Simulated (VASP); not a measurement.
# SiO2 (P4_32_12) in VASP: further runs, part 2 of 2

VASP 6.6.1. Earlier steps stand in the parts before.

## Step 3: Single point, LDA (biaxial strain in the a-b plane: +1.5 %, then relaxed in part)

Contents of INCAR:

```
SYSTEM = SiO2
ALGO = Normal
EDIFF = 1E-6
ENCUT = 520
ISIF = 2
ISMEAR = 0
LASPH = .True.
LCHARG = .False.
LREAL = .False.
LWAVE = .False.
NBANDS = 44
NELM = 80
PREC = Accurate
SIGMA = 0.02
```

Contents of KPOINTS:

```
k-points
0
Gamma
  6 6 4
  0 0 0
```

Contents of POSCAR:

```
SiO2
1.0
    5.0225709136      0.0000000000      0.0000000000
    0.0000000000      5.0225709136      0.0000000000
    0.0000000000      0.0000000000      6.9256852596
Si O
4 8
Direct
    0.2024861367      0.2024861367      0.0000000000
    0.2975138633      0.7024861367      0.7500000000
    0.7024861367      0.2975138633      0.2500000000
    0.7975138633      0.7975138633      0.5000000000
    0.5991574768      0.7399386219      0.6773487007
    0.4008425232      0.2600613781      0.1773487007
    0.7399386219      0.5991574768      0.3226512993
    0.2399386219      0.9008425232      0.9273487007
    0.2600613781      0.4008425232      0.8226512993
    0.0991574768      0.7600613781      0.5726512993
    0.9008425232      0.2399386219      0.0726512993
    0.7600613781      0.0991574768      0.4273487007
```

Potentials or basis: VASP PAW LDA potentials, release 64 (Si, O).

Started as:

```console
> cat potpaw_LDA.64/Si/POTCAR potpaw_LDA.64/O/POTCAR > POTCAR
> mpirun -np 1 vasp_std > vasp.out
```

OUTCAR:

```text
SYSTEM = SiO2
   EDIFF = 1E-6
   ENCUT = 520
   ISIF = 2
   ISMEAR = 0
   LASPH = .True.
   LREAL = .False.
   NELM = 80
   PREC = Accurate

 ion  position               nearest neighbor table
   1  0.202  0.202  0.000-   8 1.61  11 1.61   9 1.61   6 1.61   2 3.09   3 3.09   2 3.09   3 3.09

   2  0.298  0.702  0.750-   5 1.61   9 1.61   8 1.61  10 1.61   1 3.09   4 3.09   1 3.09   4 3.09

   3  0.702  0.298  0.250-   6 1.61   7 1.61  11 1.61  12 1.61   1 3.09   4 3.09   4 3.09   1 3.09

   4  0.798  0.798  0.500-  10 1.61  12 1.61   5 1.61   7 1.61   2 3.09   3 3.09   3 3.09   2 3.09

   5  0.599  0.740  0.677-   2 1.61   4 1.61
   6  0.401  0.260  0.177-   3 1.61   1 1.61
   7  0.740  0.599  0.323-   3 1.61   4 1.61
   8  0.240  0.901  0.927-   1 1.61   2 1.61
   9  0.260  0.401  0.823-   2 1.61   1 1.61
  10  0.099  0.760  0.573-   4 1.61   2 1.61
  11  0.901  0.240  0.073-   1 1.61   3 1.61
  12  0.760  0.099  0.427-   4 1.61   3 1.61

  LATTYP: Found a simple tetragonal cell.
 ALAT       =     5.0225709136
 C/A-ratio  =     1.3789123894

  Lattice vectors:

[... 1333 lines left out ...]
     43      10.9842      0.00000
     44      10.9914      0.00000

 [... further k-points ...]

------------------------ aborting loop because EDIFF is reached ----------------------------------------

  FORCE on cell =-STRESS in cart. coord.  units (eV):
  Direction    XX          YY          ZZ          XY          YZ          ZX
  --------------------------------------------------------------------------------------
  -------------------------------------------------------------------------------------
  Total       -0.1384429     -0.1384429      0.5748225      0.0000000      0.0000000      0.0000000
  in kB       -1.2695980     -1.2695980      5.2714419      0.0000000      0.0000000      0.0000000
  external PRESSURE =       0.9107486 kB  Pullay stress =       0.0000000 kB

 VOLUME and BASIS-vectors are now :
 -----------------------------------------------------------------------------
  energy-cutoff  :      520.00
  volume of cell :      174.71
      direct lattice vectors                 reciprocal lattice vectors
     5.022570914  0.000000000  0.000000000     0.199101221  0.000000000  0.000000000
     0.000000000  5.022570914  0.000000000     0.000000000  0.199101221  0.000000000
     0.000000000  0.000000000  6.925685260     0.000000000  0.000000000  0.144390044

 POSITION                                       TOTAL-FORCE (eV/Angst)
 -----------------------------------------------------------------------------------
      1.01700      1.01700      0.00000        -0.018844     -0.018844      0.000000
      1.49428      3.52829      5.19426         0.018844     -0.018844      0.000000
      3.52829      1.49428      1.73142        -0.018844      0.018844      0.000000
      4.00557      4.00557      3.46284         0.018844      0.018844      0.000000
      3.00931      3.71639      4.69110         0.015409     -0.002430      0.014984
      2.01326      1.30618      1.22826        -0.015409      0.002430      0.014984
      3.71639      3.00931      2.23458        -0.002430      0.015409     -0.014984
      1.20511      4.52455      6.42253        -0.002430     -0.015409      0.014984
      1.30618      2.01326      5.69742         0.002430     -0.015409     -0.014984
      0.49803      3.81746      3.96600         0.015409      0.002430     -0.014984
      4.52455      1.20511      0.50316        -0.015409     -0.002430     -0.014984
      3.81746      0.49803      2.95968         0.002430      0.015409      0.014984
 -----------------------------------------------------------------------------------
    total drift:                                0.000000     -0.000000     -0.000000

  FREE ENERGIE OF THE ION-ELECTRON SYSTEM (eV)
  ---------------------------------------------------
  free  energy   TOTEN  =      -103.7457749755 eV

  energy  without entropy=     -103.7457749755  energy(sigma->0) =     -103.74577498
```

It took 2.4 min on 1 thread of Intel Xeon 6975P-C (Granite Rapids), shared host; peak memory 0.31 GiB.

Results:

| Quantity | Value |
| --- | --- |
| Free energy | -103.7458 eV |
| Pressure | 0.1 GPa |
| Largest force | 0.027 eV/Å |
| Band gap on the k mesh | 5.47 eV |

Forces in eV/Å, atoms in the order of the input:
```
Si  -0.019 -0.019  0.000
Si   0.019 -0.019  0.000
Si  -0.019  0.019  0.000
Si   0.019  0.019  0.000
O    0.015 -0.002  0.015
O   -0.015  0.002  0.015
O   -0.002  0.015 -0.015
O   -0.002 -0.015  0.015
O    0.002 -0.015 -0.015
O    0.015  0.002 -0.015
O   -0.015 -0.002 -0.015
O    0.002  0.015  0.015
```

Stress tensor (GPa, compression positive):
```
-0.13  0.00  0.00
 0.00 -0.13  0.00
 0.00  0.00  0.53
```

Levels at points of the mesh, in eV from the valence-band top:
| k point | band 29 | band 30 | band 31 | band 32 | band 33 | band 34 | band 35 | band 36 |
| --- | --- | --- | --- | --- | --- | --- | --- | --- |
| (0.00, 0.00, 0.00) | -0.72 | -0.27 | -0.27 | 0.00 | 5.47 | 8.56 | 8.56 | 8.95 |
| (0.50, 0.00, 0.00) | -0.67 | -0.67 | -0.49 | -0.49 | 7.48 | 7.48 | 8.95 | 8.95 |
| (0.50, 0.50, 0.00) | -0.61 | -0.61 | -0.57 | -0.57 | 8.44 | 8.44 | 8.60 | 8.60 |
| (0.00, 0.00, 0.50) | -0.54 | -0.54 | -0.42 | -0.42 | 6.70 | 6.70 | 9.21 | 9.21 |
| (0.50, 0.00, 0.50) | -0.96 | -0.96 | -0.17 | -0.17 | 7.87 | 7.87 | 8.57 | 8.57 |
| (0.50, 0.50, 0.50) | -0.66 | -0.66 | -0.66 | -0.66 | 8.95 | 8.95 | 8.95 | 8.95 |

Caveat: the cell differs from its parent crystal (biaxial strain in the a-b plane: +1.5 %, then relaxed in part). A k mesh can miss the band edges.
